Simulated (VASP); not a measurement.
# AlCu3 (Cmmm) in VASP: single point with PBE

Aim: the single point of AlCu3 with PBE.

All numbers are computed with VASP 6.6.1; they aren't measurements. Logs are shortened: lines on timing, memory, paths and dates and some standing lists are left out, and cuts for length are marked.

## (1) The cell of the first run

It takes space group Cmmm (No. 65, orthorhombic). The conventional cell has a = 5.324 Å, b = 6.859 Å, c = 2.765 Å, α = 90.00°, β = 90.00°, γ = 90.00°. Al (site symmetry mmm) has 10 Cu at 2.57 to 2.66 Å and 2 Al at 2.77 Å within 3.4 Å. Cu (site symmetry 2/m) has 4 Al at 2.57 Å and 8 Cu at 2.57 to 2.77 Å within 3.4 Å. Cu (site symmetry mmm) has 10 Cu at 2.57 to 2.77 Å and 2 Al at 2.66 Å within 3.4 Å.

## (2) Single point, PBE

The input, INCAR:

```
SYSTEM = AlCu3
PREC = Accurate ; ENCUT = 520
EDIFF = 1E-7 ; ISMEAR = 0
SIGMA = 0.1 ; LREAL = .False.
LASPH = .True. ; NELM = 60
ALGO = Fast ; ISIF = 2
LWAVE = .False. ; LCHARG = .False.
GGA = PE ; NBANDS = 26
```

The input, KPOINTS:

```
regular mesh
0
Gamma
  12 12 18
  0 0 0
```

The input, POSCAR:

```
AlCu3
1.0
    2.6618825743     -3.4292830155      0.0000000000
    2.6618825743      3.4292830155      0.0000000000
    0.0000000000      0.0000000000      2.7653030475
Al Cu
1 3
Direct
    0.0000000000      0.0000000000      0.0000000000
    0.0000000000      0.5000000000      0.5000000000
    0.5000000000      0.5000000000      0.0000000000
    0.5000000000      0.0000000000      0.5000000000
```

Potentials or basis: VASP PAW PBE potentials, release 64 (Al, Cu).

Launch:

```
$ cat potpaw_PBE.64/Al/POTCAR potpaw_PBE.64/Cu/POTCAR > POTCAR
$ mpirun -np 1 vasp_std > vasp.out
```

OUTCAR:

```text
SYSTEM = AlCu3
   PREC = Accurate
   ENCUT = 520
   EDIFF = 1E-7
   ISMEAR = 0
   LREAL = .False.
   LASPH = .True.
   NELM = 60
   ISIF = 2
   GGA = PE

 ion  position               nearest neighbor table
   1  0.000  0.000  0.000-   2 2.57   4 2.57   2 2.57   4 2.57   2 2.57   2 2.57   4 2.57   4 2.57
                             3 2.66   3 2.66
   2  0.000  0.500  0.500-   1 2.57   3 2.57   1 2.57   3 2.57   1 2.57   1 2.57   3 2.57   3 2.57
                             4 2.66   4 2.66
   3  0.500  0.500  0.000-   2 2.57   4 2.57   2 2.57   4 2.57   4 2.57   4 2.57   2 2.57   2 2.57
                             1 2.66   1 2.66
   4  0.500  0.000  0.500-   1 2.57   3 2.57   1 2.57   3 2.57   3 2.57   3 2.57   1 2.57   1 2.57
                             2 2.66   2 2.66

  LATTYP: Found a base centered orthorhombic cell.
 ALAT       =     5.3237651486
 B/A-ratio  =     1.2882923720
 C/A-ratio  =     0.5194261900

  Lattice vectors:

 A1 = (   2.6618825743,  -3.4292830155,   0.0000000000)
 A2 = (   2.6618825743,   3.4292830155,   0.0000000000)
 A3 = (   0.0000000000,   0.0000000000,   2.7653030475)

Analysis of symmetry for initial positions (statically):
=====================================================================
 Subroutine PRICEL returns:
 Original cell was already a primitive cell.

 Routine SETGRP: Setting up the symmetry group for a
 base centered orthorhombic supercell.

 Subroutine GETGRP returns: Found  8 space group operations
 (whereof  8 operations were pure point group operations)
 out of a pool of  8 trial point group operations.

The static configuration has the point symmetry D_2h.

Analysis of symmetry for dynamics (positions and initial velocities):
=====================================================================
 Subroutine PRICEL returns:
 Original cell was already a primitive cell.

 Routine SETGRP: Setting up the symmetry group for a
 base centered orthorhombic supercell.

 Subroutine GETGRP returns: Found  8 space group operations
 (whereof  8 operations were pure point group operations)
 out of a pool of  8 trial point group operations.

The dynamic configuration has the point symmetry D_2h.

 Subroutine INISYM returns: Found  8 space group operations
 (whereof  8 operations are pure point group operations),
 and found     1 'primitive' translations

----------------------------------------------------------------------------------------

[... 90 lines left out ...]
   ISPIN  =      1    spin polarized calculation?
   LNONCOLLINEAR =      F non collinear calculations
   LSORBIT =      F    spin-orbit coupling
   LASPH  =      T    aspherical Exc in radial PAW
   ENCUT  =  520.0 eV  38.22 Ry    6.18 a.u.   8.07  8.07  5.14*2*pi/ulx,y,z
   NELM   =     60;   NELMIN=  2; NELMDL= -5     # of ELM steps
   EDIFF  = 0.1E-06   stopping-criterion for ELM
   LREAL  =      F    real-space projection
   EDIFFG = 0.1E-05   stopping-criterion for IOM
   NSW    =      0    number of steps for IOM
   IBRION =     -1    ionic relax: 0-MD 1-quasi-New 2-CG
   NFREE  =      0    steps in history (QN), initial steepest desc. (CG)
   ISIF   =      2    stress and relaxation
   ISYM   =      2    0-nonsym 1-usesym 2-fastsym
   POTIM  = 0.5000    time-step for ionic-motion
   TEBEG  =    0.0;   TEEND  =   0.0 temperature during run
   PSTRESS=    0.0 pullay stress
   NELECT =      36.0000    total number of electrons
   NUPDOWN=      -1.0000    fix difference up-down
   EMIN   =  10.00;   EMAX   =-10.00  energy-range for DOS
   EFERMI =   0.00;   METHOD = LEGACY
   ISMEAR =     0;   SIGMA  =   0.10  broadening in eV -4-tet -1-fermi 0-gaus
   EFERMI_NEDOS =   21; number of points for ismear=-14 and -15
   IALGO  =     68    algorithm
   IMIX   =      4    mixing-type and parameters
     AMIX     =   0.40;   BMIX     =  1.00
     AMIX_MAG =   1.60;   BMIX_MAG =  1.00
  volume/ion in A,a.u.               =      12.62        85.17
  Fermi-wavevector in a.u.,A,eV,Ry     =   1.462584  2.763882 29.104911  2.139151
  Thomas-Fermi vector in A             =   2.578780
   LORBIT       =      0    0 simple, 1 ext, 2 COOP (PROOUT), +10 PAW based schemes
   GGA     = PE    functional components
   LHFCALC =     F    Hartree Fock is set to
   AEXX    =    0.0000 exact exchange contribution
   IVDW    =     0    specifies the selected vdW correction
   LEPSILON=     F    determine dielectric tensor
   LRPA    =     F    only Hartree local field effects (RPA)
 non-spin polarized calculation
 RMM-DIIS sequential band-by-band and
 Gauss-broadening in eV      SIGMA  =   0.10
  energy-cutoff  :      520.00
  volume of cell :       50.49
 maximum number of plane-waves:      1392
   NGX = 17   NGY = 17   NGZ = 11

 number of electron      36.0000030 magnetization

 Free energy of the ion-electron system (eV)
  ---------------------------------------------------
  ext. energy  EPLUGINS =         0.00000000
  ---------------------------------------------------
  free energy    TOTEN  =       -15.50136529 eV

  energy without entropy =      -15.49651260  energy(sigma->0) =      -15.49893895

 E-fermi :   8.1171     XC(G=0): -12.0764

 val. band max:        8.1141266845   @ k =   0.4167   0.0833   0.3889
 cond. band min:       8.1271816236   @ k =   0.5000   0.0000   0.0000
 fundamental gap:      0.0130549391
 Fermi energy:         8.1171482564

 k-point     1 :       0.0000    0.0000    0.0000
  band No.  band energies     occupation
      1      -2.2444      2.00000
      2       2.7473      2.00000
      3       3.3416      2.00000
      4       3.4729      2.00000
      5       3.7777      2.00000
      6       4.5343      2.00000
[... 685 lines left out ...]
     25      20.4490      0.00000
     26      20.9647      0.00000

 [... further k-points ...]
[... 5 lines left out ...]
  --------------------------------------------------------------------------------------
  -------------------------------------------------------------------------------------
  Total        0.1673833      0.1248260      0.1135522      0.0000000      0.0000000      0.0000000
  in kB        5.3119953      3.9614194      3.6036383      0.0000000      0.0000000      0.0000000
  external PRESSURE =       4.2923510 kB  Pullay stress =       0.0000000 kB

 VOLUME and BASIS-vectors are now :
 -----------------------------------------------------------------------------
  energy-cutoff  :      520.00
  volume of cell :       50.49
      direct lattice vectors                 reciprocal lattice vectors
     2.661882574 -3.429283015  0.000000000     0.187836986 -0.145803072  0.000000000
     2.661882574  3.429283015  0.000000000     0.187836986  0.145803072  0.000000000
     0.000000000  0.000000000  2.765303048     0.000000000  0.000000000  0.361624018

 POSITION                                       TOTAL-FORCE (eV/Angst)
 -----------------------------------------------------------------------------------
      0.00000      0.00000      0.00000        -0.000000     -0.000000      0.000000
      1.33094      1.71464      1.38265        -0.000000     -0.000000      0.000000
      2.66188      0.00000      0.00000         0.000000      0.000000      0.000000
      1.33094     -1.71464      1.38265        -0.000000     -0.000000      0.000000
 -----------------------------------------------------------------------------------
    total drift:                               -0.000000     -0.000000     -0.000000

  FREE ENERGIE OF THE ION-ELECTRON SYSTEM (eV)
  ---------------------------------------------------
  free  energy   TOTEN  =       -15.5013652947 eV

  energy  without entropy=      -15.4965125995  energy(sigma->0) =      -15.49893895
```

OSZICAR:

```text
N       E                     dE             d eps       ncg     rms          rms(c)
DAV:   1     0.250873148987E+03    0.25087E+03   -0.15545E+04 22968   0.213E+03
DAV:   2    -0.100156739064E+01   -0.25187E+03   -0.24126E+03 22366   0.349E+02
DAV:   3    -0.190858628463E+02   -0.18084E+02   -0.17189E+02 25392   0.132E+02
DAV:   4    -0.194996064637E+02   -0.41374E+00   -0.41240E+00 33096   0.228E+01
DAV:   5    -0.195063749834E+02   -0.67685E-02   -0.67677E-02 34280   0.232E+00    0.167E+01
RMM:   6    -0.185980589309E+02    0.90832E+00   -0.42278E+01 25287   0.987E+01    0.122E+01
RMM:   7    -0.154995924049E+02    0.30985E+01   -0.10515E+01 24378   0.518E+01    0.125E+00
RMM:   8    -0.155002514422E+02   -0.65904E-03   -0.20250E-01 27222   0.706E+00    0.586E-01
RMM:   9    -0.155022653438E+02   -0.20139E-02   -0.61964E-02 26918   0.207E+00    0.434E-01
RMM:  10    -0.155006103310E+02    0.16550E-02   -0.19462E-02 26922   0.173E+00    0.111E-01
RMM:  11    -0.155012530173E+02   -0.64269E-03   -0.78945E-03 31331   0.807E-01    0.681E-02
RMM:  12    -0.155013351657E+02   -0.82148E-04   -0.13775E-03 32299   0.274E-01    0.231E-02
RMM:  13    -0.155013640403E+02   -0.28875E-04   -0.27538E-04 29317   0.151E-01    0.178E-02
RMM:  14    -0.155013632192E+02    0.82105E-06   -0.76203E-05 27922   0.958E-02    0.978E-03
RMM:  15    -0.155013654961E+02   -0.22769E-05   -0.30749E-05 34763   0.373E-02    0.574E-03
RMM:  16    -0.155013657225E+02   -0.22642E-06   -0.16218E-06 27607   0.889E-03    0.563E-03
RMM:  17    -0.155013653848E+02    0.33770E-06   -0.36219E-07 21874   0.795E-03    0.386E-03
RMM:  18    -0.155013652947E+02    0.90110E-07   -0.46955E-07 23335   0.937E-03
   1 F= -.15501365E+02 E0= -.15498939E+02  d E =-.485270E-02
```

stdout:

```text
POSCAR found type information on POSCAR AlCu
 POSCAR found :  2 types and       4 ions
 scaLAPACK will be used
 LDA part: xc-table for (Slater+PW92), standard interpolation
 POSCAR, INCAR and KPOINTS ok, starting setup
 FFT: planning ... GRIDC
 FFT: planning ... GRID_SOFT
 FFT: planning ... GRID
 WAVECAR not read
 entering main loop
WARNING in EDDRMM: call to ZHEGV failed, returncode =   8  4     24
```

Wall time 6.5 min (1 thread of Intel Xeon Platinum 8259CL at 2.50GHz (Skylake/Cascade Lake), shared host); peak memory 0.53 GiB.

What came out:

* Free energy: -15.5014 eV
* Pressure: 0.4 GPa
* Band gap on the k mesh: zero (band 18 reaches 10.95 eV, above the bottom of band 19 at 6.69 eV)

Stress tensor (GPa, compression positive):
```
0.53 0.00 0.00
0.00 0.40 0.00
0.00 0.00 0.36
```
